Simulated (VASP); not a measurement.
**Si15SnC15 (a cell with a defect): single point with PBE**

The system is Si15SnC15 (a cell with a defect).

```xyz
31
Lattice="6.1879 0.0000 0.0000 -3.0940 5.3589 0.0000 0.0000 0.0000 10.1288" Properties=species:S:1:pos:R:3 pbc="T T T"
Si    1.5326    0.9153    9.4126
Si    0.0155   -0.1091    6.8874
Si   -0.0804    0.0222    1.8655
Si    0.0262    3.5775    9.4651
Si   -1.7859    4.4587    4.5037
Si   -1.4500    2.6494    6.9845
Si   -1.5919    2.6968    1.9153
Si    4.6491    0.8811    9.4752
Si    3.0410    1.8770    4.4567
Si    3.1238    0.0028    6.9265
Si    2.9639    0.0456    1.8752
Si    3.1513    3.5669    9.5439
Si    1.1646    4.3699    4.2751
Si    1.7557    2.8344    6.8985
Si    1.4754    2.6846    1.8338
Sn    0.3296    1.6627    4.5949
C     1.5878    0.9318    7.4745
C    -0.0677    1.7968    2.4282
C    -0.0023    0.0054   -0.0148
C     0.1119    3.5706    7.5480
C    -1.6717    4.4885    2.5637
C    -1.5635    2.6755    5.1199
C    -1.5179    2.6700    0.0196
C     4.7025    0.8388    7.5630
C     3.0149    1.8462    2.5385
C     2.9600    0.0375    5.0578
C     3.0556    0.0196   -0.0334
C     3.2735    3.5562    7.7306
C     1.4078    4.4905    2.4502
C     2.5340    3.9741    5.3368
C     1.5631    2.6872   -0.0365
```

| Property | Result |
| --- | --- |
| Program | VASP 6.6.1 |
| Task | single point |
| Functional | PBE |
| Potentials or basis | VASP PAW PBE potentials, release 64 (Si, Sn_d, C) |
| Cutoff | 520 eV |
| k mesh | 1 × 1 × 1, shifted |
| Occupations | fermi-dirac, width 0.01 eV |
| Spin | no spin polarisation |

The pressure is 1.3 GPa, the largest force is 2.052 eV/Å and the band gap on the k mesh is 0.52 eV.

Forces on the atoms (eV/Å):
```
Si  -0.091  0.001  0.115
Si   0.174 -0.306  0.425
Si  -0.252  0.038  0.029
Si  -0.005  0.029  0.044
Si   0.706 -0.911  0.139
Si  -0.052 -0.024 -0.236
Si  -0.055  0.056  0.024
Si  -0.048 -0.005  0.058
Si   0.750 -0.227  0.291
Si  -0.034 -0.065 -0.203
Si   0.103  0.034  0.058
Si  -0.147  0.075 -0.032
Si  -0.745 -0.459 -0.485
Si   0.190 -0.109  0.310
Si  -0.185  0.131  0.117
Sn  -1.204  1.525 -0.659
C   -0.193  0.061 -0.041
C    0.390 -0.144  0.114
C    0.126 -0.064 -0.068
C   -0.096  0.121 -0.053
C    0.000 -0.012  0.026
C    0.244 -0.434 -0.166
C    0.087 -0.027 -0.007
C   -0.094  0.261 -0.062
C   -0.070 -0.160  0.015
C   -0.488  0.330  0.092
C    0.039 -0.009 -0.035
C   -0.184  0.071  0.216
C    0.355  0.186 -0.157
C    0.727  0.086  0.180
C    0.051 -0.047 -0.046
```

Stress tensor (GPa, compression positive):
```
 2.26 -5.74  5.49
-5.74 -3.67 -1.23
 5.49 -1.23  5.32
```

Levels at points of the mesh, in eV from the valence-band top:
| k point | band 65 | band 66 | band 67 | band 68 | band 69 | band 70 |
| --- | --- | --- | --- | --- | --- | --- |
| (0.25, 0.25, 0.25) | -1.18 | -0.87 | -0.40 | 1.19 | 1.60 | 2.71 |

It took 6.5 min on 1 thread of Intel(R) Xeon(R) Processor (Emerald Rapids) (shared host), peak memory 0.48 GiB.

Caveat: the k points lie up to 0.59 Å⁻¹ apart; spin-orbit coupling is left out, which moves the levels of the heavy elements.
